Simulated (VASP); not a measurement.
# InO in VASP: notebook

The runs below take InO through single point, with PBEsol.

Program: VASP 6.6.1. These are calculated values, not measurements. Logs are shortened: lines on timing, memory, paths and dates and some standing lists are left out, and cuts for length are marked.

### 1 The cell of the first run

The cell holds a slab with vacuum, 4 atoms: a = 3.454 Å, b = 3.454 Å, c = 15.877 Å, α = 90.00°, β = 90.00°, γ = 120.00°.

### 2 Single point, PBEsol

Contents of INCAR:

```
SYSTEM = InO
PREC     = Accurate       ! precision mode
ENCUT    = 520            ! plane-wave cutoff, eV
EDIFF    = 1E-6           ! SCF threshold, eV
ISMEAR   = 0              ! smearing method
SIGMA    = 0.03           ! smearing width, eV
LREAL    = .FALSE.        ! projectors in reciprocal space
LASPH    = .TRUE.         ! aspherical terms in the spheres
NELM     = 100            ! most SCF steps
ALGO     = Normal         ! electronic algorithm
ISIF     = 2              ! what is computed and relaxed
LWAVE    = .FALSE.        ! write WAVECAR
LCHARG   = .FALSE.        ! write CHGCAR
GGA      = PS             ! functional
NBANDS   = 27             ! bands
```

Contents of KPOINTS:

```
regular mesh
0
G
  12 12 2
  0 0 0
```

Contents of POSCAR:

```
InO
1.0
    3.4536138013      0.0000000000      0.0000000000
   -1.7268069007      2.9909172868      0.0000000000
    0.0000000000      0.0000000000     15.8771000000
In O
2 2
Direct
    0.6666666667      0.3333333333      0.5900210000
    0.6666666667      0.3333333333      0.4099790000
    0.0000000000      0.0000000000      0.6398670000
    0.0000000000      0.0000000000      0.3601330000
```

Potentials or basis: VASP PAW PBE potentials, release 64 (In_d, O).

Started as:

```
$ cat potpaw_PBE.64/In_d/POTCAR potpaw_PBE.64/O/POTCAR > POTCAR
$ mpirun -np 1 vasp_std > vasp.out
```

OUTCAR:

```text
SYSTEM = InO
   PREC = Accurate
   ENCUT = 520
   EDIFF = 1E-6
   ISMEAR = 0
   LREAL = .FALSE.
   LASPH = .TRUE.
   NELM = 100
   ISIF = 2
   GGA = PS

 ion  position               nearest neighbor table
   1  0.667  0.333  0.590-   3 2.15   3 2.15   3 2.15   2 2.86
   2  0.667  0.333  0.410-   4 2.15   4 2.15   4 2.15   1 2.86
   3  0.000  0.000  0.640-   1 2.15   1 2.15   1 2.15
   4  0.000  0.000  0.360-   2 2.15   2 2.15   2 2.15

  LATTYP: Found a hexagonal cell.
 ALAT       =     3.4536138013
 C/A-ratio  =     4.5972424577

  Lattice vectors:

 A1 = (   3.4536138013,   0.0000000000,   0.0000000000)
 A2 = (  -1.7268069007,   2.9909172868,   0.0000000000)
 A3 = (   0.0000000000,   0.0000000000,  15.8771000000)

Analysis of symmetry for initial positions (statically):
=====================================================================
 Subroutine PRICEL returns:
 Original cell was already a primitive cell.

 Routine SETGRP: Setting up the symmetry group for a
 hexagonal supercell.

 Subroutine GETGRP returns: Found 12 space group operations
 (whereof 12 operations were pure point group operations)
 out of a pool of 24 trial point group operations.

The static configuration has the point symmetry D_3h.

Analysis of symmetry for dynamics (positions and initial velocities):
=====================================================================
 Subroutine PRICEL returns:
 Original cell was already a primitive cell.

 Routine SETGRP: Setting up the symmetry group for a
 hexagonal supercell.

 Subroutine GETGRP returns: Found 12 space group operations
 (whereof 12 operations were pure point group operations)
 out of a pool of 24 trial point group operations.

The dynamic configuration has the point symmetry D_3h.

 Subroutine INISYM returns: Found 12 space group operations
 (whereof 12 operations are pure point group operations),
 and found     1 'primitive' translations

----------------------------------------------------------------------------------------

                                     Primitive cell

  volume of cell :     164.0021

  direct lattice vectors                    reciprocal lattice vectors
     3.453613801  0.000000000  0.000000000     0.289551773  0.167172794  0.000000000
    -1.726806901  2.990917287  0.000000000     0.000000000  0.334345588  0.000000000
     0.000000000  0.000000000 15.877100000     0.000000000  0.000000000  0.062983794

  length of vectors
     3.453613801  3.453613801 15.877100000     0.334345588  0.334345588  0.062983794

  position of ions in fractional coordinates (direct lattice)
     0.666666667  0.333333333  0.590021000
     0.666666667  0.333333333  0.409979000
     0.000000000  0.000000000  0.639867000
     0.000000000  0.000000000  0.360133000

  ion indices of the primitive-cell ions
   primitive index   ion index
                 1           1
                 2           2
                 3           3
                 4           4

----------------------------------------------------------------------------------------

 KPOINTS: regular mesh

Automatic generation of k-mesh.
 Grid dimensions read from file:
 generate k-points for:   12   12    2

 Generating k-lattice:

  Cartesian coordinates                     Fractional coordinates (reciprocal lattice)
     0.024129314  0.013931066  0.000000000     0.083333333  0.000000000  0.000000000
     0.000000000  0.027862132  0.000000000     0.000000000  0.083333333  0.000000000
     0.000000000  0.000000000  0.031491897     0.000000000  0.000000000  0.500000000

  Length of vectors
     0.027862132  0.027862132  0.031491897

  Shift w.r.t. Gamma in fractional coordinates (k-lattice)
     0.000000000  0.000000000  0.000000000

 Subroutine IBZKPT returns following result:
 ===========================================

 Found     38 irreducible k-points:

 Following reciprocal coordinates:
            Coordinates               Weight
  0.000000  0.000000  0.000000      1.000000
  0.083333  0.000000  0.000000      6.000000
  0.166667  0.000000  0.000000      6.000000
  0.250000  0.000000  0.000000      6.000000
  0.333333  0.000000  0.000000      6.000000
  0.416667  0.000000  0.000000      6.000000
[... 16 lines left out ...]
  0.250000  0.000000  0.500000      6.000000
  0.333333  0.000000  0.500000      6.000000
 [... further k-points ...]
   k-points           NKPTS =     38   k-points in BZ     NKDIM =     38   number of bands    NBANDS=     27
   number of dos      NEDOS =    301   number of ions     NIONS =      4
   total plane-waves  NPLWV =  94080
   dimension x,y,z NGX =    28 NGY =   28 NGZ =  120
   dimension x,y,z NGXF=    56 NGYF=   56 NGZF=  240
   ions per type =               2   2
   NGX,Y,Z   is equivalent  to a cutoff of  13.48, 13.48, 12.56 a.u.
   NGXF,Y,Z  is equivalent  to a cutoff of  26.96, 26.96, 25.13 a.u.
 SYSTEM =  InO
   PREC   = accura    normal or accurate (medium, high low for compatibility)
   ISTART =      0    job   : 0-new  1-cont  2-samecut
   ICHARG =      2    charge: 1-file 2-atom 10-const
   ISPIN  =      1    spin polarized calculation?
   LNONCOLLINEAR =      F non collinear calculations
   LSORBIT =      F    spin-orbit coupling
   LASPH  =      T    aspherical Exc in radial PAW
   ENCUT  =  520.0 eV  38.22 Ry    6.18 a.u.   6.42  6.42 29.52*2*pi/ulx,y,z
   NELM   =    100;   NELMIN=  2; NELMDL= -5     # of ELM steps
   EDIFF  = 0.1E-05   stopping-criterion for ELM
   LREAL  =      F    real-space projection
   EDIFFG = 0.1E-04   stopping-criterion for IOM
   NSW    =      0    number of steps for IOM
   IBRION =     -1    ionic relax: 0-MD 1-quasi-New 2-CG
   NFREE  =      0    steps in history (QN), initial steepest desc. (CG)
   ISIF   =      2    stress and relaxation
   ISYM   =      2    0-nonsym 1-usesym 2-fastsym
   POTIM  = 0.5000    time-step for ionic-motion
   TEBEG  =    0.0;   TEEND  =   0.0 temperature during run
   PSTRESS=    0.0 pullay stress
   NELECT =      38.0000    total number of electrons
   NUPDOWN=      -1.0000    fix difference up-down
   EMIN   =  10.00;   EMAX   =-10.00  energy-range for DOS
   EFERMI =   0.00;   METHOD = LEGACY
   ISMEAR =     0;   SIGMA  =   0.03  broadening in eV -4-tet -1-fermi 0-gaus
   EFERMI_NEDOS =   21; number of points for ismear=-14 and -15
   IALGO  =     38    algorithm
   IMIX   =      4    mixing-type and parameters
     AMIX     =   0.40;   BMIX     =  1.00
     AMIX_MAG =   1.60;   BMIX_MAG =  1.00
  volume/ion in A,a.u.               =      41.00       276.69
  Fermi-wavevector in a.u.,A,eV,Ry     =   1.005510  1.900138 13.756166  1.011050
  Thomas-Fermi vector in A             =   2.138194
   LORBIT       =      0    0 simple, 1 ext, 2 COOP (PROOUT), +10 PAW based schemes
   GGA     = PS    functional components
   LHFCALC =     F    Hartree Fock is set to
   AEXX    =    0.0000 exact exchange contribution
   IVDW    =     0    specifies the selected vdW correction
   LEPSILON=     F    determine dielectric tensor
   LRPA    =     F    only Hartree local field effects (RPA)
 non-spin polarized calculation
 Gauss-broadening in eV      SIGMA  =   0.03
  energy-cutoff  :      520.00
  volume of cell :      164.00
 maximum number of plane-waves:      4451
 NGX is ok and might be reduce to    28

 number of electron      37.9999988 magnetization

 Free energy of the ion-electron system (eV)
  ---------------------------------------------------
  ext. energy  EPLUGINS =         0.00000000
  ---------------------------------------------------
  free energy    TOTEN  =       -20.78228734 eV

  energy without entropy =      -20.78228734  energy(sigma->0) =      -20.78228734

 E-fermi :  -1.5371     XC(G=0):  -4.9286

 val. band max:       -1.7267596627   @ k =   0.3333   0.3333   0.5000
 cond. band min:      -1.4107426230   @ k =   0.0000   0.0000   0.5000
 fundamental gap:      0.3160170398
 Fermi energy:        -1.5371060684

 k-point     1 :       0.0000    0.0000    0.0000
  band No.  band energies     occupation
      1     -19.3245      2.00000
      2     -19.3040      2.00000
      3     -15.1961      2.00000
      4     -15.1961      2.00000
      5     -15.1519      2.00000
      6     -15.1519      2.00000
[... 19 lines left out ...]
     26       7.5747      0.00000
     27       7.5747      0.00000

 k-point     2 :       0.0833    0.0000    0.0000
  band No.  band energies     occupation
      1     -19.3139      2.00000
      2     -19.2945      2.00000
      3     -15.2245      2.00000
      4     -15.1790      2.00000
      5     -15.1330      2.00000
      6     -15.1322      2.00000
[... 19 lines left out ...]
     26       6.7147      0.00000
     27       7.4592      0.00000

 k-point     3 :       0.1667    0.0000    0.0000
  band No.  band energies     occupation
      1     -19.2866      2.00000
      2     -19.2702      2.00000
      3     -15.2384      2.00000
      4     -15.1359      2.00000
      5     -15.0819      2.00000
      6     -15.0738      2.00000
[... 19 lines left out ...]
     26       6.9634      0.00000
     27       7.1928      0.00000

 k-point     4 :       0.2500    0.0000    0.0000
  band No.  band energies     occupation
      1     -19.2545      2.00000
      2     -19.2412      2.00000
      3     -15.2271      2.00000
      4     -15.0920      2.00000
      5     -15.0175      2.00000
      6     -15.0146      2.00000
[... 19 lines left out ...]
     26       6.9052      0.00000
     27       7.4145      0.00000

 k-point     5 :       0.3333    0.0000    0.0000
  band No.  band energies     occupation
      1     -19.2281      2.00000
      2     -19.2171      2.00000
      3     -15.2097      2.00000
      4     -15.0705      2.00000
      5     -15.0392      2.00000
      6     -14.9663      2.00000
[... 19 lines left out ...]
     26       6.6733      0.00000
     27       7.7035      0.00000

 k-point     6 :       0.4167    0.0000    0.0000
  band No.  band energies     occupation
      1     -19.2124      2.00000
      2     -19.2025      2.00000
      3     -15.2018      2.00000
      4     -15.0659      2.00000
      5     -15.0478      2.00000
      6     -14.9691      2.00000
[... 444 lines left out ...]
      1     -19.3139      2.00000
      2     -19.2944      2.00000
      3     -15.2245      2.00000
      4     -15.1790      2.00000
      5     -15.1331      2.00000
      6     -15.1322      2.00000
[... 19 lines left out ...]
     26       7.4592      0.00000
     27       7.4721      0.00000

 k-point    22 :       0.1667    0.0000    0.5000
  band No.  band energies     occupation
      1     -19.2867      2.00000
      2     -19.2701      2.00000
      3     -15.2384      2.00000
      4     -15.1359      2.00000
      5     -15.0819      2.00000
      6     -15.0738      2.00000
[... 19 lines left out ...]
     26       7.1928      0.00000
     27       7.3940      0.00000

 k-point    23 :       0.2500    0.0000    0.5000
  band No.  band energies     occupation
      1     -19.2545      2.00000
      2     -19.2412      2.00000
      3     -15.2271      2.00000
      4     -15.0920      2.00000
      5     -15.0175      2.00000
      6     -15.0146      2.00000
[... 19 lines left out ...]
     26       6.7060      0.00000
     27       6.9052      0.00000

 k-point    24 :       0.3333    0.0000    0.5000
  band No.  band energies     occupation
      1     -19.2281      2.00000
      2     -19.2171      2.00000
      3     -15.2097      2.00000
      4     -15.0705      2.00000
      5     -15.0392      2.00000
      6     -14.9663      2.00000
[... 19 lines left out ...]
     26       6.7113      0.00000
     27       7.1693      0.00000

 [... further k-points ...]

------------------------ aborting loop because EDIFF is reached ----------------------------------------

  FORCE on cell =-STRESS in cart. coord.  units (eV):
  Direction    XX          YY          ZZ          XY          YZ          ZX
  --------------------------------------------------------------------------------------
  -------------------------------------------------------------------------------------
  Total       -2.0525142     -2.0525142     -1.0652096      0.0000000      0.0000000      0.0000000
  in kB      -20.0515244    -20.0515244    -10.4062988      0.0000000      0.0000000      0.0000000
  external PRESSURE =     -16.8364492 kB  Pullay stress =       0.0000000 kB

 VOLUME and BASIS-vectors are now :
 -----------------------------------------------------------------------------
  energy-cutoff  :      520.00
  volume of cell :      164.00
      direct lattice vectors                 reciprocal lattice vectors
     3.453613801  0.000000000  0.000000000     0.289551773  0.167172794  0.000000000
    -1.726806901  2.990917287  0.000000000     0.000000000  0.334345588  0.000000000
     0.000000000  0.000000000 15.877100000     0.000000000  0.000000000  0.062983794

 POSITION                                       TOTAL-FORCE (eV/Angst)
 -----------------------------------------------------------------------------------
      1.72681      0.99697      9.36782        -0.000000      0.000000      0.035742
      1.72681      0.99697      6.50928        -0.000000      0.000000     -0.035742
      0.00000      0.00000     10.15923         0.000000     -0.000000     -0.247018
      0.00000      0.00000      5.71787        -0.000000     -0.000000      0.247018
 -----------------------------------------------------------------------------------
    total drift:                                0.000000     -0.000000      0.000000

  FREE ENERGIE OF THE ION-ELECTRON SYSTEM (eV)
  ---------------------------------------------------
  free  energy   TOTEN  =       -20.7822873414 eV

  energy  without entropy=      -20.7822873414  energy(sigma->0) =      -20.78228734
```

Run time: 3.4 min. Hardware: 1 thread of AMD EPYC 7R13 (Zen 3), shared host; peak memory 0.34 GiB.

Results:

```
Free energy            : -20.7823 eV
Largest force          : 0.247 eV/Å
Band gap on the k mesh : 0.32 eV (least direct gap 1.05 eV)
```

Forces in eV/Å, atoms in the order of the input:
```
In   0.000  0.000  0.036
In   0.000  0.000 -0.036
O    0.000  0.000 -0.247
O    0.000  0.000  0.247
```

Caveat: there is no dipole correction, which matters where the two faces differ; the PAW data sets were made with another functional, which shifts forces and pressure a little; spin-orbit coupling is left out, which moves the levels of the heavy elements.

### 3 Single point, PBEsol

Contents of INCAR:

```
ALGO = Normal
EDIFF = 1E-6
ENCUT = 520
GGA = PS
ISIF = 2
ISMEAR = 0
LASPH = True
LCHARG = False
LREAL = False
LWAVE = False
NBANDS = 27
NELM = 80
PREC = Accurate
SIGMA = 0.03
```

Contents of KPOINTS:

```
k-points
0
Gamma
  12 12 4
```

POSCAR is that of step 2.

Potentials or basis: VASP PAW PBE potentials, release 64 (In_d, O).

Started as:

```
$ cat potpaw_PBE.64/In_d/POTCAR potpaw_PBE.64/O/POTCAR > POTCAR
$ mpirun -np 1 vasp_std > vasp.out
```

It took 4.5 min on 1 thread of AMD EPYC 7R13 (Zen 3), shared host; peak memory 0.39 GiB.

Results (log left out):

```yaml
Free_energy: -20.7823 eV
Largest_force: 0.247 eV/Å
Band_gap_on_the_k_mesh: 0.32 eV (least direct gap 1.05 eV)
```

Forces in eV/Å, atoms in the order of the input:
```
In   0.000  0.000  0.036
In   0.000  0.000 -0.036
O    0.000  0.000 -0.247
O    0.000  0.000  0.247
```

Levels at points of the mesh, in eV from the valence-band top:
```csv
k point,band 16,band 17,band 18,band 19,band 20,band 21,band 22,band 23
"(0.00, 0.00, 0.00)",-1.72,-1.69,-1.69,-0.73,0.32,3.21,6.26,6.31
"(0.50, 0.00, 0.00)",-2.62,-2.52,-1.97,-0.23,2.27,4.08,5.30,6.80
"(0.00, 0.00, 0.50)",-1.72,-1.69,-1.69,-0.73,0.32,3.21,6.04,6.77
"(0.50, 0.00, 0.50)",-2.62,-2.52,-1.97,-0.23,2.27,4.08,5.30,6.80
```

Caveat: there is no dipole correction, which matters where the two faces differ; the PAW data sets were made with another functional, which shifts forces and pressure a little; spin-orbit coupling is left out, which moves the levels of the heavy elements.
